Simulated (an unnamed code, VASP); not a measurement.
One calculation of Te2Mo, two programs

The input INCAR:

```
SYSTEM = Te2Mo
PREC = Accurate ; ENCUT = 520
EDIFF = 1E-6 ; ISMEAR = 0
SIGMA = 0.05 ; LREAL = .FALSE.
LASPH = .TRUE. ; NELM = 80
ALGO = Normal ; ISIF = 2
LWAVE = .FALSE. ; LCHARG = .FALSE.
LDIPOL = .TRUE. ; IDIPOL = 3
DIPOL = 0.5 0.5 0.392 ; GGA = PE
IVDW = 12 ; NBANDS = 35
```

The input KPOINTS:

```
Automatic mesh
0
G
  9 9 1
  0 0 0
```

Contents of POSCAR:

```
Te2Mo
1.0
    3.5038818256      0.0000000000      0.0000000000
   -1.7519409128      3.0344506729      0.0000000000
    0.0000000000      0.0000000000     24.7677191314
Te Mo
4 2
Direct
    0.3333333333      0.6666666667      0.1816881069
    0.3333333333      0.6666666667      0.3284056769
    0.3333333333      0.6666666667      0.4547798490
    0.3333333333      0.6666666667      0.6014974190
    0.6666666667      0.3333333333      0.2550468919
    0.0000000000      1.0000000000      0.5281386340
```

Input for the unnamed code:

```yaml
crystal:
  lattice:
    - [3.5038818256, 0.0, 0.0]
    - [-1.7519409128, 3.0344506729, 0.0]
    - [0.0, 0.0, 24.7677191314]
  atoms:
    - { symbol: Te, position: [0.3333333333, 0.6666666667, 0.1816881069] }
    - { symbol: Mo, position: [0.6666666667, 0.3333333333, 0.2550468919] }
    - { symbol: Te, position: [0.3333333333, 0.6666666667, 0.3284056769] }
    - { symbol: Te, position: [0.3333333333, 0.6666666667, 0.454779849] }
    - { symbol: Mo, position: [0.0, 1.0, 0.528138634] }
    - { symbol: Te, position: [0.3333333333, 0.6666666667, 0.601497419] }
basis:
  ecutwfc: 420
kpoints:
  mp_grid: { grid: [9, 9, 1] }
hamiltonian:
  xc: pbe
  pseudopotentials: { kind: paw, paw: { folder: soft_1 } }
  dispersion: d3bj
scf:
  occupations: { method: gaussian, width: 0.05 }
output:
  forces: true
  eigenvalues: true
efield:
  axis: 3
  dipole_correction: true
  ramp_width: 0.04
```

Alike in both runs: task single point; functional PBE; dispersion D3(BJ); k mesh 9 × 9 × 1; occupations gaussian, width 0.05 eV; no spin polarisation.

|  | VASP | unnamed code |
| --- | --- | --- |
| version | VASP 6.6.1 | unnamed code |
| potentials or method | VASP PAW PBE potentials, release 64 (Te, Mo_sv) | scalar-relativistic, plane waves, PAW |
| plane-wave cutoff (eV) | 520 | 420 |
| valence electrons in the cell | 52 | 92 |

VASP gave:

```
gap on the k mesh at the Fermi level (eV) : 0.53
least direct gap on the mesh (eV)         : 1.11
rms of the force components (eV/Å)        : 0.400
```

Which values does the unnamed code return?

gap on the k mesh at the Fermi level (eV): 0.54; least direct gap on the mesh (eV): 1.12; rms of the force components (eV/Å): 0.406.

VASP's potentials hold 52 valence electrons a cell and the unnamed code's 92, so a difference there can come from the potentials and not from the codes.

Neither program's run includes spin-orbit coupling.

How long it took:

|  | unnamed code | VASP |
| --- | --- | --- |
| wall time | 21 s | not given |
| run on | 2 threads | 1 core |
| processor | Arm Neoverse N1 | Intel Xeon Platinum 8259CL (Skylake/Cascade Lake) |
| launch command | `dft run input.yaml --threads 2 --pin off --max-ram 6144MiB --backend cpu --events-out ev --progress --plain --runs-dir out` | `mpirun -np 1 vasp_std > vasp.out` |

Each run was timed once on a host shared with other jobs, which can slow it. A run may also have computed things that aren't shown. The unnamed code was a development build. These times show the scale of the cost.
